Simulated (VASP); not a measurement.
Ge, 2 atoms in the cell. It takes space group Fd-3m (No. 227, cubic). The conventional cell has a = 5.577 Å, b = 5.577 Å, c = 5.577 Å, α = 90.00°, β = 90.00°, γ = 90.00°. Within 3.2 Å of Ge (site symmetry -43m) lie 4 Ge at 2.41 Å.  This cell differs from its parent crystal: strain -1.7%.

| Item | Value |
| --- | --- |
| Program | VASP 6.6.1 |
| Task | single point |
| Functional | HSE06 |
| Potentials or basis | VASP PAW PBE potentials, release 64 (Ge_d) |
| Cutoff | 520 eV |
| k mesh | 6 × 6 × 6 |
| Occupations | gaussian, width 0.01 eV |
| Spin | no spin polarisation |
| Dipole correction | no |
| Grid for exact exchange (PRECFOCK) | Normal |
| Further INCAR settings | ALGO = Normal; EDIFF = 1e-06; NBANDS = 21 |
| Share of exact exchange | 0.25 |
| Screening parameter | 0.2079 1/Å |

Potentials or basis: VASP PAW PBE potentials, release 64 (Ge_d).

Command:

```sh
$ cat potpaw_PBE.64/Ge_d/POTCAR > POTCAR
$ cp INCAR.step1 INCAR
$ mpirun -np 4 vasp_std > vasp.out
$ cp INCAR.step2 INCAR
$ mpirun -np 4 vasp_std > vasp.out
```

Hardware: 4 MPI ranks on Oxide Virtual Turin-like Processor, with other jobs on the host.

Q: How long does it take, and how much memory?

A: Run time: 44 min on 4 MPI ranks on Oxide Virtual Turin-like Processor, with other jobs on the host, peak memory 0.26 GiB a rank. Counts: k points 16.
